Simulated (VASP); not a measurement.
# BeZnSe (P4/nmm) in VASP: notebook

BeZnSe is run at these levels: PBE; tasks: single point.

All numbers are computed with VASP 6.6.1; they aren't measurements. Logs are shortened: lines on timing, memory, paths and dates and some standing lists are left out, and cuts for length are marked.

### 1 The cell of the first run

The structure is tetragonal, space group P4/nmm (No. 129). The conventional cell has a = 3.643 Å, b = 3.643 Å, c = 9.040 Å, α = 90.00°, β = 90.00°, γ = 90.00°. Within 3.0 Å of Be (site symmetry -4m2) lie 4 Se at 2.27 Å and 4 Be at 2.58 Å. Zn (site symmetry 4mm) has 4 Zn at 2.58 Å and 1 Se at 3.17 Å within 3.4 Å. Se (site symmetry 4mm) has 4 Be at 2.27 Å within 3.0 Å.

### 2 Single point, PBE

Contents of INCAR:

```
ALGO = Normal
EDIFF = 1E-6
ENCUT = 600
GGA = PE
GGA_COMPAT = False
ISIF = 2
ISMEAR = 0
LASPH = True
LCHARG = False
LREAL = False
LWAVE = False
NBANDS = 29
NELM = 120
PREC = Accurate
SIGMA = 0.1
```

Contents of KPOINTS:

```
k-points
0
Gamma
  6 6 2
```

Contents of POSCAR:

```
BeZnSe
1.0
    3.6428708388      0.0000000000      0.0000000000
    0.0000000000      3.6428708388      0.0000000000
    0.0000000000      0.0000000000      9.0400587003
Be Zn Se
2 2 2
Direct
    0.5000000000      0.5000000000      0.0000000000
    0.0000000000      0.0000000000      0.0000000000
    0.5000000000      0.0000000000      0.5006885476
    0.0000000000      0.5000000000      0.4993114524
    0.5000000000      0.0000000000      0.1496601333
    0.0000000000      0.5000000000      0.8503398667
```

Potentials or basis: VASP PAW PBE potentials, release 64 (Be, Zn, Se).

Command:

```sh
$ cat potpaw_PBE.64/Be/POTCAR potpaw_PBE.64/Zn/POTCAR potpaw_PBE.64/Se/POTCAR > POTCAR
$ mpirun -np 1 vasp_std > vasp.out
```

OUTCAR:

```text
EDIFF = 1E-6
   ENCUT = 600
   GGA = PE
   ISIF = 2
   ISMEAR = 0
   LASPH = True
   LREAL = False
   NELM = 120
   PREC = Accurate

 ion  position               nearest neighbor table
   1  0.500  0.500  0.000-   5 2.27   6 2.27   5 2.27   6 2.27
   2  0.000  0.000  0.000-   5 2.27   6 2.27   6 2.27   5 2.27
   3  0.500  0.000  0.501-   4 2.58   4 2.58   4 2.58   4 2.58
   4  0.000  0.500  0.499-   3 2.58   3 2.58   3 2.58   3 2.58
   5  0.500  0.000  0.150-   1 2.27   2 2.27   1 2.27   2 2.27
   6  0.000  0.500  0.850-   1 2.27   2 2.27   2 2.27   1 2.27

  LATTYP: Found a simple tetragonal cell.
 ALAT       =     3.6428708388
 C/A-ratio  =     2.4815754114

  Lattice vectors:

 A1 = (   3.6428708388,   0.0000000000,   0.0000000000)
 A2 = (   0.0000000000,   3.6428708388,   0.0000000000)
 A3 = (   0.0000000000,   0.0000000000,   9.0400587003)

Analysis of symmetry for initial positions (statically):
=====================================================================
 Subroutine PRICEL returns:
 Original cell was already a primitive cell.

 Routine SETGRP: Setting up the symmetry group for a
 simple tetragonal supercell.

 Subroutine GETGRP returns: Found 16 space group operations
 (whereof  8 operations were pure point group operations)
 out of a pool of 16 trial point group operations.

The static configuration has the point symmetry D_2d.
 The point group associated with its full space group is D_4h.

Analysis of symmetry for dynamics (positions and initial velocities):
=====================================================================
 Subroutine PRICEL returns:
 Original cell was already a primitive cell.

 Routine SETGRP: Setting up the symmetry group for a
 simple tetragonal supercell.

 Subroutine GETGRP returns: Found 16 space group operations
 (whereof  8 operations were pure point group operations)
 out of a pool of 16 trial point group operations.

The dynamic configuration has the point symmetry D_2d.
 The point group associated with its full space group is D_4h.

 Subroutine INISYM returns: Found 16 space group operations
 (whereof  8 operations are pure point group operations),
 and found     1 'primitive' translations

----------------------------------------------------------------------------------------

                                     Primitive cell

  volume of cell :     119.9662

  direct lattice vectors                    reciprocal lattice vectors
     3.642870839  0.000000000  0.000000000     0.274508772  0.000000000  0.000000000
     0.000000000  3.642870839  0.000000000     0.000000000  0.274508772  0.000000000
     0.000000000  0.000000000  9.040058700     0.000000000  0.000000000  0.110618751

  length of vectors
     3.642870839  3.642870839  9.040058700     0.274508772  0.274508772  0.110618751

  position of ions in fractional coordinates (direct lattice)
     0.500000000  0.500000000  0.000000000
     0.000000000  0.000000000  0.000000000
     0.500000000  0.000000000  0.500688548
     0.000000000  0.500000000  0.499311452
     0.500000000  0.000000000  0.149660133
     0.000000000  0.500000000  0.850339867

  ion indices of the primitive-cell ions
   primitive index   ion index
                 1           1
                 2           2
                 3           3
                 4           4
                 5           5
                 6           6

----------------------------------------------------------------------------------------

 KPOINTS: k-points

Automatic generation of k-mesh.
 Grid dimensions read from file:
 generate k-points for:    6    6    2

 Generating k-lattice:

  Cartesian coordinates                     Fractional coordinates (reciprocal lattice)
     0.045751462  0.000000000  0.000000000     0.166666667  0.000000000  0.000000000
     0.000000000  0.045751462  0.000000000     0.000000000  0.166666667  0.000000000
     0.000000000  0.000000000  0.055309375     0.000000000  0.000000000  0.500000000

  Length of vectors
     0.045751462  0.045751462  0.055309375

  Shift w.r.t. Gamma in fractional coordinates (k-lattice)
     0.000000000  0.000000000  0.000000000

 Subroutine IBZKPT returns following result:
 ===========================================

 Found     20 irreducible k-points:

 Following reciprocal coordinates:
            Coordinates               Weight
  0.000000  0.000000  0.000000      1.000000
  0.166667  0.000000  0.000000      4.000000
  0.333333  0.000000  0.000000      4.000000
  0.500000  0.000000  0.000000      2.000000
  0.166667  0.166667  0.000000      4.000000
  0.333333  0.166667  0.000000      8.000000
[... 12 lines left out ...]
  0.500000  0.333333  0.500000      4.000000
  0.500000  0.500000  0.500000      1.000000
   k-points           NKPTS =     20   k-points in BZ     NKDIM =     20   number of bands    NBANDS=     29
   number of dos      NEDOS =    301   number of ions     NIONS =      6
   total plane-waves  NPLWV =  64800
   dimension x,y,z NGX =    30 NGY =   30 NGZ =   72
   dimension x,y,z NGXF=    60 NGYF=   60 NGZF=  144
   ions per type =               2   2   2
   NGX,Y,Z   is equivalent  to a cutoff of  13.69, 13.69, 13.24 a.u.
   NGXF,Y,Z  is equivalent  to a cutoff of  27.38, 27.38, 26.48 a.u.
 SYSTEM =  unknown system
   PREC   = accura    normal or accurate (medium, high low for compatibility)
   ISTART =      0    job   : 0-new  1-cont  2-samecut
   ICHARG =      2    charge: 1-file 2-atom 10-const
   ISPIN  =      1    spin polarized calculation?
   LNONCOLLINEAR =      F non collinear calculations
   LSORBIT =      F    spin-orbit coupling
   LASPH  =      T    aspherical Exc in radial PAW
   ENCUT  =  600.0 eV  44.10 Ry    6.64 a.u.   7.28  7.28 18.06*2*pi/ulx,y,z
   NELM   =    120;   NELMIN=  2; NELMDL= -5     # of ELM steps
   EDIFF  = 0.1E-05   stopping-criterion for ELM
   LREAL  =      F    real-space projection
   EDIFFG = 0.1E-04   stopping-criterion for IOM
   NSW    =      0    number of steps for IOM
   IBRION =     -1    ionic relax: 0-MD 1-quasi-New 2-CG
   NFREE  =      0    steps in history (QN), initial steepest desc. (CG)
   ISIF   =      2    stress and relaxation
   ISYM   =      2    0-nonsym 1-usesym 2-fastsym
   POTIM  = 0.5000    time-step for ionic-motion
   TEBEG  =    0.0;   TEEND  =   0.0 temperature during run
   PSTRESS=    0.0 pullay stress
   NELECT =      40.0000    total number of electrons
   NUPDOWN=      -1.0000    fix difference up-down
   EMIN   =  10.00;   EMAX   =-10.00  energy-range for DOS
   EFERMI =   0.00;   METHOD = LEGACY
   ISMEAR =     0;   SIGMA  =   0.10  broadening in eV -4-tet -1-fermi 0-gaus
   EFERMI_NEDOS =   21; number of points for ismear=-14 and -15
   IALGO  =     38    algorithm
   IMIX   =      4    mixing-type and parameters
     AMIX     =   0.40;   BMIX     =  1.00
     AMIX_MAG =   1.60;   BMIX_MAG =  1.00
  volume/ion in A,a.u.               =      19.99       134.93
  Fermi-wavevector in a.u.,A,eV,Ry     =   1.135207  2.145231 17.533773  1.288696
  Thomas-Fermi vector in A             =   2.271912
   LORBIT       =      0    0 simple, 1 ext, 2 COOP (PROOUT), +10 PAW based schemes
   GGA     = PE    functional components
   LHFCALC =     F    Hartree Fock is set to
   AEXX    =    0.0000 exact exchange contribution
   IVDW    =     0    specifies the selected vdW correction
   LEPSILON=     F    determine dielectric tensor
   LRPA    =     F    only Hartree local field effects (RPA)
 non-spin polarized calculation
 Gauss-broadening in eV      SIGMA  =   0.10
  energy-cutoff  :      600.00
  volume of cell :      119.97
 maximum number of plane-waves:      4026
 NGX is ok and might be reduce to    30
   NGX = 15   NGY = 15   NGZ = 37

 number of electron      39.9999986 magnetization

 Free energy of the ion-electron system (eV)
  ---------------------------------------------------
  ext. energy  EPLUGINS =         0.00000000
  ---------------------------------------------------
  free energy    TOTEN  =       -18.50035979 eV

  energy without entropy =      -18.49574715  energy(sigma->0) =      -18.49805347

 E-fermi :   3.7629     XC(G=0):  -9.0810

 val. band max:        3.7397309039   @ k =   0.0000   0.0000   0.0000
 cond. band min:       3.8380228648   @ k =   0.1667   0.0000   0.0000
 fundamental gap:      0.0982919609
 Fermi energy:         3.7628791704

 k-point     1 :       0.0000    0.0000    0.0000
  band No.  band energies     occupation
      1     -12.5703      2.00000
      2     -11.3474      2.00000
      3      -4.7717      2.00000
      4      -4.4906      2.00000
      5      -4.3958      2.00000
      6      -3.9539      2.00000
[... 21 lines left out ...]
     28       7.8728      0.00000
     29       8.8611      0.00000

 k-point     2 :       0.1667    0.0000    0.0000
  band No.  band energies     occupation
      1     -12.4067      2.00000
      2     -11.2940      2.00000
      3      -4.5498      2.00000
      4      -4.4158      2.00000
      5      -4.3117      2.00000
      6      -3.9515      2.00000
[... 21 lines left out ...]
     28       7.9367      0.00000
     29       8.8734      0.00000

 k-point     3 :       0.3333    0.0000    0.0000
  band No.  band energies     occupation
      1     -11.9786      2.00000
      2     -11.2604      2.00000
      3      -4.1972      2.00000
      4      -4.1341      2.00000
      5      -4.0989      2.00000
      6      -4.0247      2.00000
[... 21 lines left out ...]
     28       8.5123      0.00000
     29       8.6415      0.00000

 k-point     4 :       0.5000    0.0000    0.0000
  band No.  band energies     occupation
      1     -11.4974      2.00000
      2     -11.4974      2.00000
      3      -4.2270      2.00000
      4      -4.2270      2.00000
      5      -3.9003      2.00000
      6      -3.9003      2.00000
[... 469 lines left out ...]
     28       8.0333      0.00000
     29       9.7249      0.00000

 k-point    19 :       0.5000    0.3333    0.5000
  band No.  band energies     occupation
      1     -11.1425      2.00000
      2     -11.1425      2.00000
      3      -4.2548      2.00000
      4      -4.2548      2.00000
      5      -4.0797      2.00000
      6      -4.0797      2.00000
[... 21 lines left out ...]
     28       8.2732      0.00000
     29       9.9293      0.00000

 k-point    20 :       0.5000    0.5000    0.5000
  band No.  band energies     occupation
      1     -11.0065      2.00000
      2     -11.0065      2.00000
      3      -4.3201      2.00000
      4      -4.3201      2.00000
      5      -4.1394      2.00000
      6      -4.1394      2.00000
[... 21 lines left out ...]
     28       8.8967      0.00000
     29      10.2968      0.00000

------------------------ aborting loop because EDIFF is reached ----------------------------------------

  FORCE on cell =-STRESS in cart. coord.  units (eV):
  Direction    XX          YY          ZZ          XY          YZ          ZX
  --------------------------------------------------------------------------------------
  -------------------------------------------------------------------------------------
  Total       -0.0193521     -0.0193521      0.7425352      0.0000000      0.0000000      0.0000000
  in kB       -0.2584517     -0.2584517      9.9167374      0.0000000      0.0000000      0.0000000
  external PRESSURE =       3.1332780 kB  Pullay stress =       0.0000000 kB

 VOLUME and BASIS-vectors are now :
 -----------------------------------------------------------------------------
  energy-cutoff  :      600.00
  volume of cell :      119.97
      direct lattice vectors                 reciprocal lattice vectors
     3.642870839  0.000000000  0.000000000     0.274508772  0.000000000  0.000000000
     0.000000000  3.642870839  0.000000000     0.000000000  0.274508772  0.000000000
     0.000000000  0.000000000  9.040058700     0.000000000  0.000000000  0.110618751

 POSITION                                       TOTAL-FORCE (eV/Angst)
 -----------------------------------------------------------------------------------
      1.82144      1.82144      0.00000         0.000000     -0.000000     -0.000000
      0.00000      0.00000      0.00000        -0.000000      0.000000     -0.000000
      1.82144      0.00000      4.52625         0.000000      0.000000     -0.056207
      0.00000      1.82144      4.51380        -0.000000      0.000000      0.056207
      1.82144      0.00000      1.35294        -0.000000     -0.000000     -0.035737
      0.00000      1.82144      7.68712        -0.000000      0.000000      0.035737
 -----------------------------------------------------------------------------------
    total drift:                                0.000000      0.000000     -0.000000

  FREE ENERGIE OF THE ION-ELECTRON SYSTEM (eV)
  ---------------------------------------------------
  free  energy   TOTEN  =       -18.5003597856 eV

  energy  without entropy=      -18.4957471488  energy(sigma->0) =      -18.49805347
```

Wall time 2.3 min (1 thread of Intel Xeon (Emerald Rapids), shared host); peak memory 0.29 GiB.

What came out:

* Free energy: -18.5004 eV
* Pressure: 0.3 GPa
* Largest force: 0.056 eV/Å
* Band gap on the k mesh: zero (bands 20 and 21 overlap by 1.64 eV)

Forces in eV/Å, atoms in the order of the input:
```
Be   0.000  0.000  0.000
Be   0.000  0.000  0.000
Zn   0.000  0.000 -0.056
Zn   0.000  0.000  0.056
Se   0.000  0.000 -0.036
Se   0.000  0.000  0.036
```

(Continued in part 2 of 2.)

The gap in the log of VASP goes by the Fermi energy; the results here count the filled bands.